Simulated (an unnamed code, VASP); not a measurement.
## One calculation of AgCl, two programs

INCAR

```
SYSTEM = AgCl
  ALGO = Normal
  EDIFF = 1E-6
  ENCUT = 520
  GGA = PE
  ISIF = 2
  ISMEAR = 0
  LASPH = .True.
  LCHARG = .True.
  LELF = .True.
  LREAL = .False.
  LVHAR = .True.
  LWAVE = .False.
  NBANDS = 16
  NELM = 100
  PREC = Accurate
  SIGMA = 0.05
```

Contents of KPOINTS:

```
k-points
0
Gamma
  8 8 8
  0 0 0
```

POSCAR

```
AgCl
1.0
    0.0000000000      2.8060228508      2.8060228508
    2.8060228508      0.0000000000      2.8060228508
    2.8060228508      2.8060228508      0.0000000000
Ag Cl
1 1
Direct
    0.4850320454      0.5149679546      0.5449038639
    0.0455448893     -0.0455448893     -0.1366346678
```

Input for the unnamed code:

```yaml
crystal:
  lattice:
    - [0.0, 2.8060228508, 2.8060228508]
    - [2.8060228508, 0.0, 2.8060228508]
    - [2.8060228508, 2.8060228508, 0.0]
  atoms:
    - { symbol: Ag, position: [0.4850320454, 0.5149679546, 0.5449038639] }
    - { symbol: Cl, position: [0.0455448893, -0.0455448893, -0.1366346678] }
basis:
  ecutwfc: 420
kpoints:
  mp_grid: { grid: [8, 8, 8] }
hamiltonian:
  xc: pbe
scf:
  occupations: { method: gaussian, width: 0.05 }
output:
  forces: true
  stress: true
  eigenvalues: true
```

Change from the starting cell: mode 4 frozen in at -0.511 Å and mode 5 at -0.256 Å (largest displacements).

Alike in both runs: task single point; functional PBE; k mesh 8 × 8 × 8; occupations gaussian, width 0.05 eV; no spin polarisation.

```csv
,VASP,unnamed code
version,VASP 6.6.1,unnamed code
potentials or method,"VASP PAW PBE potentials, release 64 (Ag, Cl)","scalar-relativistic, plane waves, PAW"
plane-wave cutoff (eV),520,420
valence electrons in the cell,18,26
```

The unnamed code gave:

| Property | Result |
| --- | --- |
| gap on the k mesh at the Fermi level (eV) | 1.11 |
| least direct gap on the mesh (eV) | 1.57 |
| pressure (GPa) | 11.0 |
| traceless stress, the component that is largest in VASP (GPa) | 16.93 |
| rms of the force components (eV/Å) | 1.854 |

**Question.** What did VASP give for the same quantities?

**Answer.** gap on the k mesh at the Fermi level (eV): 1.11; least direct gap on the mesh (eV): 1.57; pressure (GPa): 10.8; traceless stress, the component that is largest in VASP (GPa): 16.77; rms of the force components (eV/Å): 1.834.

Atom by atom the forces differ by 0.021 eV/Å (rms over components). With one functional, cell and mesh, what is left measures potentials, basis and numerics. VASP's potentials hold 18 valence electrons a cell and the unnamed code's 26, so a difference there can come from the potentials and not from the codes.

Time and hardware:

|  | unnamed code | VASP |
| --- | --- | --- |
| wall time | 8.8 s | not given |
| run on | 1 thread | 1 core |
| processor | Arm Neoverse V1 | Intel Xeon 6975P-C (Granite Rapids) |
| launch command | `dft run input.yaml --threads 1 --pin off --max-ram 2048MiB --backend cpu --events-out ev --progress --plain --runs-dir out` | `mpirun -np 1 vasp_std > vasp.out` |

Each run was timed once on a host shared with other jobs, which can slow it. A time includes anything else that the run computed. The unnamed code was a development build.
